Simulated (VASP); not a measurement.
# Si3Ge (C2/m) in VASP: a series of runs

The runs below take Si3Ge through single point, with PBE.

Everything below comes from runs of VASP 6.6.1. Logs are shortened: lines on timing, memory, paths and dates and some standing lists are left out, and cuts for length are marked.

**1. The cell of the first run**

Symmetry: C2/m, No. 12, monoclinic system. The conventional cell has a = 12.870 Å, b = 3.880 Å, c = 6.721 Å, α = 90.00°, β = 100.02°, γ = 90.00°. Ge (site symmetry m) has 3 Si at 2.38 Å and 1 Ge at 2.38 Å within 3.1 Å. Si (site symmetry m) has 4 Si at 2.38 Å within 3.1 Å. Within 3.1 Å of Si (site symmetry m) lie 2 Ge at 2.38 Å and 2 Si at 2.38 Å. Si (site symmetry m) has 3 Si at 2.38 Å and 1 Ge at 2.38 Å within 3.1 Å.

**2. Single point, PBE**

Contents of INCAR:

```
  ALGO = Normal
  EDIFF = 1E-6
  ENCUT = 500
  GGA = PE
  GGA_COMPAT = False
  ISIF = 2
  ISMEAR = 0
  LASPH = True
  LCHARG = True
  LELF = True
  LREAL = False
  LVHAR = True
  LWAVE = False
  NBANDS = 36
  NELM = 120
  PREC = Accurate
  SIGMA = 0.1
```

Contents of KPOINTS:

```
k-points
0
Gamma
  6 6 4
```

Contents of POSCAR:

```
Si3Ge
1.0
    0.0000000000     -2.7438750000     -2.7438750000
    2.7438750000      5.4877500000     -2.7438750000
    5.4877500000     -2.7438750000      2.7438750000
Ge Si
2 6
Direct
    0.7500000000      0.5000000000      0.2500000000
    0.8125000000      0.6250000000      0.9375000000
    0.5000000000      0.0000000000      0.5000000000
    0.2500000000      0.5000000000      0.7500000000
    0.0000000000      0.0000000000      0.0000000000
    0.5625000000      0.1250000000      0.1875000000
    0.3125000000      0.6250000000      0.4375000000
    0.0625000000      0.1250000000      0.6875000000
```

Potentials or basis: VASP PAW PBE potentials, release 64 (Ge_d, Si).

Command:

```
> cat potpaw_PBE.64/Ge_d/POTCAR potpaw_PBE.64/Si/POTCAR > POTCAR
> mpirun -np 1 vasp_std > vasp.out
```

OUTCAR:

```text
EDIFF = 1E-6
   ENCUT = 500
   GGA = PE
   ISIF = 2
   ISMEAR = 0
   LASPH = True
   LREAL = False
   NELM = 120
   PREC = Accurate

 ion  position               nearest neighbor table
   1  0.750  0.500  0.250-   7 2.38   2 2.38   7 2.38   6 2.38
   2  0.812  0.625  0.938-   1 2.38   4 2.38   4 2.38   5 2.38
   3  0.500  0.000  0.500-   8 2.38   6 2.38   8 2.38   7 2.38
   4  0.250  0.500  0.750-   2 2.38   2 2.38   7 2.38   8 2.38
   5  0.000  0.000  0.000-   6 2.38   6 2.38   8 2.38   2 2.38
   6  0.562  0.125  0.188-   3 2.38   5 2.38   5 2.38   1 2.38
   7  0.312  0.625  0.438-   1 2.38   4 2.38   1 2.38   3 2.38
   8  0.062  0.125  0.688-   3 2.38   5 2.38   3 2.38   4 2.38

  LATTYP: Found a base centered monoclinic cell.
 ALAT       =    12.8699145430
 B/A-ratio  =     0.3015113446
 C/A-ratio  =     0.5222329679
 COS(beta)  =    -0.1740776560

  Lattice vectors:

 A1 = (   2.7438750000,   2.7438750000,  -5.4877500000)
 A2 = (   2.7438750000,   5.4877500000,  -2.7438750000)
 A3 = (   5.4877500000,  -2.7438750000,   2.7438750000)

Analysis of symmetry for initial positions (statically):
=====================================================================
 Subroutine PRICEL returns:
 Original cell was already a primitive cell.

 Routine SETGRP: Setting up the symmetry group for a
 base centered monoclinic supercell.

 Subroutine GETGRP returns: Found  4 space group operations
 (whereof  2 operations were pure point group operations)
 out of a pool of  4 trial point group operations.

The static configuration has the point symmetry C_1h.
 The point group associated with its full space group is C_2h.

Analysis of symmetry for dynamics (positions and initial velocities):
=====================================================================
 Subroutine PRICEL returns:
 Original cell was already a primitive cell.

 Routine SETGRP: Setting up the symmetry group for a
 base centered monoclinic supercell.

 Subroutine GETGRP returns: Found  4 space group operations
 (whereof  2 operations were pure point group operations)
 out of a pool of  4 trial point group operations.

The dynamic configuration has the point symmetry C_1h.
 The point group associated with its full space group is C_2h.

 Subroutine INISYM returns: Found  4 space group operations
 (whereof  2 operations are pure point group operations),
 and found     1 'primitive' translations

----------------------------------------------------------------------------------------

                                     Primitive cell

  volume of cell :     165.2658

  direct lattice vectors                    reciprocal lattice vectors
     0.000000000 -2.743875000 -2.743875000     0.045556011 -0.136668033 -0.227780056
     2.743875000  5.487750000 -2.743875000     0.091112022  0.091112022 -0.091112022
     5.487750000 -2.743875000  2.743875000     0.136668033 -0.045556011  0.045556011

  length of vectors
     3.880425238  6.721093668  6.721093668     0.269512996  0.157810652  0.151092196

  position of ions in fractional coordinates (direct lattice)
     0.750000000  0.500000000  0.250000000
     0.812500000  0.625000000  0.937500000
     0.500000000  0.000000000  0.500000000
     0.250000000  0.500000000  0.750000000
     0.000000000  0.000000000  0.000000000
     0.562500000  0.125000000  0.187500000
     0.312500000  0.625000000  0.437500000
     0.062500000  0.125000000  0.687500000

  ion indices of the primitive-cell ions
   primitive index   ion index
                 1           1
                 2           2
                 3           3
                 4           4
                 5           5
                 6           6
                 7           7
                 8           8

----------------------------------------------------------------------------------------

 KPOINTS: k-points

Automatic generation of k-mesh.
 Grid dimensions read from file:
 generate k-points for:    6    6    4

 Generating k-lattice:

  Cartesian coordinates                     Fractional coordinates (reciprocal lattice)
     0.007592669 -0.022778006 -0.037963343     0.166666667  0.000000000  0.000000000
     0.015185337  0.015185337 -0.015185337     0.000000000  0.166666667  0.000000000
     0.034167008 -0.011389003  0.011389003     0.000000000 -0.000000000  0.250000000

  Length of vectors
     0.044918833  0.026301775  0.037773049

  Shift w.r.t. Gamma in fractional coordinates (k-lattice)
     0.000000000  0.000000000  0.000000000

 Subroutine IBZKPT returns following result:
 ===========================================

 Found     47 irreducible k-points:

 Following reciprocal coordinates:
            Coordinates               Weight
  0.000000  0.000000  0.000000      1.000000
  0.166667 -0.000000  0.000000      4.000000
  0.333333 -0.000000 -0.000000      4.000000
  0.500000  0.000000 -0.000000      2.000000
  0.000000  0.166667 -0.000000      2.000000
  0.166667  0.166667 -0.000000      4.000000
[... 16 lines left out ...]
  0.500000  0.166667  0.250000      4.000000
 -0.333333  0.166667  0.250000      4.000000
 [... further k-points ...]
   k-points           NKPTS =     47   k-points in BZ     NKDIM =     47   number of bands    NBANDS=     36
   number of dos      NEDOS =    301   number of ions     NIONS =      8
   total plane-waves  NPLWV =  70000
   dimension x,y,z NGX =    28 NGY =   50 NGZ =   50
   dimension x,y,z NGXF=    56 NGYF=  100 NGZF=  100
   ions per type =               2   6
   NGX,Y,Z   is equivalent  to a cutoff of  12.00, 12.37, 12.37 a.u.
   NGXF,Y,Z  is equivalent  to a cutoff of  23.99, 24.73, 24.73 a.u.
 SYSTEM =  unknown system
   PREC   = accura    normal or accurate (medium, high low for compatibility)
   ISTART =      0    job   : 0-new  1-cont  2-samecut
   ICHARG =      2    charge: 1-file 2-atom 10-const
   ISPIN  =      1    spin polarized calculation?
   LNONCOLLINEAR =      F non collinear calculations
   LSORBIT =      F    spin-orbit coupling
   LASPH  =      T    aspherical Exc in radial PAW
   ENCUT  =  500.0 eV  36.75 Ry    6.06 a.u.   7.07 12.25 12.25*2*pi/ulx,y,z
   NELM   =    120;   NELMIN=  2; NELMDL= -5     # of ELM steps
   EDIFF  = 0.1E-05   stopping-criterion for ELM
   LREAL  =      F    real-space projection
   EDIFFG = 0.1E-04   stopping-criterion for IOM
   NSW    =      0    number of steps for IOM
   IBRION =     -1    ionic relax: 0-MD 1-quasi-New 2-CG
   NFREE  =      0    steps in history (QN), initial steepest desc. (CG)
   ISIF   =      2    stress and relaxation
   ISYM   =      2    0-nonsym 1-usesym 2-fastsym
   POTIM  = 0.5000    time-step for ionic-motion
   TEBEG  =    0.0;   TEEND  =   0.0 temperature during run
   PSTRESS=    0.0 pullay stress
   NELECT =      52.0000    total number of electrons
   NUPDOWN=      -1.0000    fix difference up-down
   EMIN   =  10.00;   EMAX   =-10.00  energy-range for DOS
   EFERMI =   0.00;   METHOD = LEGACY
   ISMEAR =     0;   SIGMA  =   0.10  broadening in eV -4-tet -1-fermi 0-gaus
   EFERMI_NEDOS =   21; number of points for ismear=-14 and -15
   IALGO  =     38    algorithm
   IMIX   =      4    mixing-type and parameters
     AMIX     =   0.40;   BMIX     =  1.00
     AMIX_MAG =   1.60;   BMIX_MAG =  1.00
  volume/ion in A,a.u.               =      20.66       139.41
  Fermi-wavevector in a.u.,A,eV,Ry     =   1.113478  2.104168 16.868954  1.239833
  Thomas-Fermi vector in A             =   2.250063
   LORBIT       =      0    0 simple, 1 ext, 2 COOP (PROOUT), +10 PAW based schemes
   GGA     = PE    functional components
   LHFCALC =     F    Hartree Fock is set to
   AEXX    =    0.0000 exact exchange contribution
   IVDW    =     0    specifies the selected vdW correction
   LEPSILON=     F    determine dielectric tensor
   LRPA    =     F    only Hartree local field effects (RPA)
 non-spin polarized calculation
 Gauss-broadening in eV      SIGMA  =   0.10
  energy-cutoff  :      500.00
  volume of cell :      165.27
 maximum number of plane-waves:      4225
   NGX = 15   NGY = 25   NGZ = 25

 number of electron      52.0000001 magnetization

 Free energy of the ion-electron system (eV)
  ---------------------------------------------------
  ext. energy  EPLUGINS =         0.00000000
  ---------------------------------------------------
  free energy    TOTEN  =       -41.38493509 eV

  energy without entropy =      -41.38493502  energy(sigma->0) =      -41.38493505

 E-fermi :   5.9338     XC(G=0):  -9.5567

 val. band max:        5.6162152753   @ k =   0.0000   0.0000   0.0000
 cond. band min:       6.2503623622   @ k =   0.0000  -0.3333   0.2500
 fundamental gap:      0.6341470869
 Fermi energy:         5.9337780418

 k-point     1 :       0.0000    0.0000    0.0000
  band No.  band energies     occupation
      1     -18.8416      2.00000
      2     -18.7336      2.00000
      3     -18.7294      2.00000
      4     -18.6841      2.00000
      5     -18.6772      2.00000
      6     -18.6635      2.00000
[... 28 lines left out ...]
     35       9.0627      0.00000
     36       9.9528      0.00000

 k-point     2 :       0.1667   -0.0000    0.0000
  band No.  band energies     occupation
      1     -18.8409      2.00000
      2     -18.7334      2.00000
      3     -18.7304      2.00000
      4     -18.6820      2.00000
      5     -18.6783      2.00000
      6     -18.6616      2.00000
[... 28 lines left out ...]
     35       9.3988      0.00000
     36      10.0148      0.00000
[... 817 lines left out ...]
     35       9.9541      0.00000
     36      10.9096      0.00000

 k-point    24 :      -0.3333    0.1667    0.2500
  band No.  band energies     occupation
      1     -18.8397      2.00000
      2     -18.7332      2.00000
      3     -18.7322      2.00000
      4     -18.6805      2.00000
      5     -18.6777      2.00000
      6     -18.6605      2.00000
[... 28 lines left out ...]
     35      10.2437      0.00000
     36      10.4953      0.00000

 [... further k-points ...]

------------------------ aborting loop because EDIFF is reached ----------------------------------------

  FORCE on cell =-STRESS in cart. coord.  units (eV):
  Direction    XX          YY          ZZ          XY          YZ          ZX
  --------------------------------------------------------------------------------------
  -------------------------------------------------------------------------------------
  Total        2.0470605      2.1973049      2.1973049     -0.0410959      0.0451051      0.0410959
  in kB       19.8453296     21.3018808     21.3018808     -0.3984060      0.4372737      0.3984059
  external PRESSURE =      20.8163637 kB  Pullay stress =       0.0000000 kB

 VOLUME and BASIS-vectors are now :
 -----------------------------------------------------------------------------
  energy-cutoff  :      500.00
  volume of cell :      165.27
      direct lattice vectors                 reciprocal lattice vectors
     0.000000000 -2.743875000 -2.743875000     0.045556011 -0.136668033 -0.227780056
     2.743875000  5.487750000 -2.743875000     0.091112022  0.091112022 -0.091112022
     5.487750000 -2.743875000  2.743875000     0.136668033 -0.045556011  0.045556011

 POSITION                                       TOTAL-FORCE (eV/Angst)
 -----------------------------------------------------------------------------------
      2.74388     -0.00000     -2.74388         0.337798     -0.303643      0.303643
      6.85969     -1.37194     -1.37194        -0.337798      0.303643     -0.303643
      2.74388     -2.74388      0.00000        -0.010329     -0.014736      0.014736
      5.48775      0.00000      0.00000        -0.542663      0.021216     -0.021216
      0.00000      0.00000      0.00000         0.264016      0.261768     -0.261768
      1.37194     -1.37194     -1.37194        -0.264016     -0.261768      0.261768
      4.11581      1.37194     -1.37194         0.542663     -0.021216      0.021216
      4.11581     -1.37194      1.37194         0.010329      0.014736     -0.014736
 -----------------------------------------------------------------------------------
    total drift:                               -0.000322      0.000101     -0.000136

  FREE ENERGIE OF THE ION-ELECTRON SYSTEM (eV)
  ---------------------------------------------------
  free  energy   TOTEN  =       -41.3849350874 eV

  energy  without entropy=      -41.3849350153  energy(sigma->0) =      -41.38493505
```

Run time: 7 min. Hardware: 1 thread of Oxide Virtual Turin-like, shared host; peak memory 0.34 GiB.

What came out:

| Item | Value |
| --- | --- |
| Free energy | -41.3849 eV |
| Pressure | 2.1 GPa |
| Largest force | 0.546 eV/Å |
| Band gap on the k mesh | 0.63 eV (least direct gap 0.90 eV) |

Forces in eV/Å, atoms in the order of the input:
```
Ge   0.338 -0.304  0.304
Ge  -0.338  0.304 -0.304
Si  -0.010 -0.015  0.015
Si  -0.543  0.021 -0.021
Si   0.264  0.262 -0.262
Si  -0.264 -0.262  0.262
Si   0.543 -0.021  0.021
Si   0.010  0.015 -0.015
```

Stress tensor (GPa, compression positive):
```
 1.98 -0.04  0.04
-0.04  2.13  0.04
 0.04  0.04  2.13
```

A k mesh can miss the band edges.

**3. Single point, PBE**

This run uses another cell than the first one, of 21.18 Å³/atom.

Contents of INCAR:

```
SYSTEM = Si3Ge
ALGO = Normal
EDIFF = 1E-6
ENCUT = 500
GGA = PE
GGA_COMPAT = .False.
ISIF = 2
ISMEAR = 0
LASPH = .True.
LCHARG = .False.
LREAL = .False.
LWAVE = .False.
NBANDS = 36
NELM = 120
PREC = Accurate
SIGMA = 0.02
```

Contents of KPOINTS:

```
k-points
0
Gamma
  8 8 4
  0 0 0
```

Contents of POSCAR:

```
Si3Ge
1.0
    0.0000000000     -2.7679225892     -2.7679225892
    2.7671821610      5.5333368223     -2.7654142330
    5.5309283576     -2.7651050303      2.7651050303
Ge Si
2 6
Direct
    0.7492837237      0.4985674475      0.2548775738
    0.8132162763      0.6264325525      0.9326224262
    0.4997165327     -0.0005669347      0.5015065008
    0.2482579210      0.4965158420      0.7445817892
    0.0027143323      0.0054286645     -0.0005365711
    0.5597856677      0.1195713355      0.1880365711
    0.3142420790      0.6284841580      0.4429182108
    0.0627834673      0.1255669347      0.6859934992
```

Potentials or basis: VASP PAW PBE potentials, release 64 (Ge_d, Si).

Command:

```
> cat potpaw_PBE.64/Ge_d/POTCAR potpaw_PBE.64/Si/POTCAR > POTCAR
> mpirun -np 1 vasp_std > vasp.out
```

Wall time 12 min (1 thread of Oxide Virtual Turin-like, shared host); peak memory 0.46 GiB.

Results (log left out):

* Free energy: -41.4805 eV
* Pressure: -0.1 GPa
* Band gap on the k mesh: 0.59 eV (least direct gap 0.91 eV)

Forces on the atoms (eV/Å):
```
Ge   0.002 -0.001  0.001
Ge  -0.002  0.001 -0.001
Si  -0.001  0.000  0.000
Si   0.003  0.000  0.000
Si  -0.002 -0.001  0.001
Si   0.002  0.001 -0.001
Si  -0.003  0.000  0.000
Si   0.001  0.000  0.000
```

Levels at points of the mesh, in eV from the valence-band top:
| k point | band 22 | band 23 | band 24 | band 25 | band 26 | band 27 | band 28 | band 29 | band 30 | band 31 |
| --- | --- | --- | --- | --- | --- | --- | --- | --- | --- | --- |
| (0.00, 0.00, 0.00) | -1.29 | -1.28 | -0.04 | -0.01 | 0.00 | 1.01 | 1.31 | 1.73 | 2.23 | 2.46 |
| (0.50, 0.00, 0.00) | -3.31 | -2.97 | -2.91 | -2.01 | -1.88 | 2.25 | 2.36 | 2.80 | 2.81 | 3.36 |
| (0.00, 0.50, 0.00) | -1.25 | -0.99 | -0.98 | -0.63 | -0.63 | 0.68 | 0.74 | 1.07 | 1.56 | 1.72 |
| (0.00, 0.00, 0.50) | -1.96 | -1.39 | -1.35 | -1.28 | -1.26 | 1.68 | 1.74 | 2.09 | 2.18 | 3.28 |
| (0.50, 0.00, 0.50) | -2.87 | -2.35 | -2.12 | -1.26 | -1.23 | 0.67 | 0.74 | 1.00 | 1.31 | 1.87 |
| (0.00, 0.50, 0.50) | -2.28 | -2.26 | -2.23 | -0.84 | -0.79 | 1.29 | 1.32 | 2.32 | 2.33 | 2.86 |

A k mesh can miss the band edges.
